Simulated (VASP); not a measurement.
Crystal: BH4Pt.

```xyz
6
Lattice="0.0000 3.0660 3.0660 3.0660 0.0000 3.0660 3.0660 3.0660 0.0000" Properties=species:S:1:pos:R:3 pbc="T T T"
B     3.0660    3.0660    3.0660
H     3.7441    3.7441    3.7441
H     2.3879    2.3879    3.7441
H     2.3879    3.7441    2.3879
H     3.7441    2.3879    2.3879
Pt    1.5330    1.5330    1.5330
```

The cell was generated, and may not be a known phase.

```yaml
Program: VASP 6.6.1
Task: relaxation of cell and atoms
Functional: PBE
Potentials_or_basis: VASP PAW PBE potentials, release 64 (B, H, Pt)
Cutoff: 500 eV
k_mesh: 6 × 6 × 6
Occupations: gaussian, width 0.1 eV
Spin: no spin polarisation
```

At the start: pressure 0.1 GPa; volume 9.61 Å³/atom.

Q: How do energy, volume and symmetry change on relaxing?

A: Over 10 steps the energy falls by 114.0 meV/atom and the volume is 7.60 Å³/atom (-20.9 %); space group F-43m (No. 216, to 0.1 Å) before and after.

Step by step:
```
step  energy change (eV)  largest force (eV/Å)  pressure (GPa)  volume (Å³)
   1              0.0000                1.8560            0.14        57.64
   2             -0.3016                0.0314           -8.20        57.71
   3             -0.3018                0.0102           -8.00        57.71
   4             -0.4831                0.0500           -6.54        53.83
   5             -0.6687                0.1274           -1.62        47.69
   6             -0.6797                0.1558            1.83        45.20
   7             -0.6818                0.1491            0.76        45.89
   8             -0.6816                0.1511            1.09        45.67
   9             -0.6826                0.1048           -0.12        45.53
  10             -0.6840                0.0058            0.41        45.59
```

Final structure:
```xyz
6
Lattice="0.0000 2.8354 2.8354 2.8354 0.0000 2.8354 2.8354 2.8354 0.0000" Properties=species:S:1:pos:R:3 pbc="T T T"
B     2.8354    2.8354    2.8354
H     3.5630    3.5630    3.5630
H     2.1078    2.1078    3.5630
H     2.1078    3.5630    2.1078
H     3.5630    2.1078    2.1078
Pt    1.4177    1.4177    1.4177
```

Caveat: the volume moved by over 15 % at a fixed basis, so the end points are rough; an odd number of electrons without spin polarisation forces a metal; a magnetic or distorted state may lie lower.

Run time: the PBE cell relaxation behind this (6 atoms in its input) needed 81 s of wall time on one MPI rank of Intel Xeon 8259CL. Launch command: `mpirun -np 1 vasp_std > vasp.out`. The host was shared, so the time is rough.
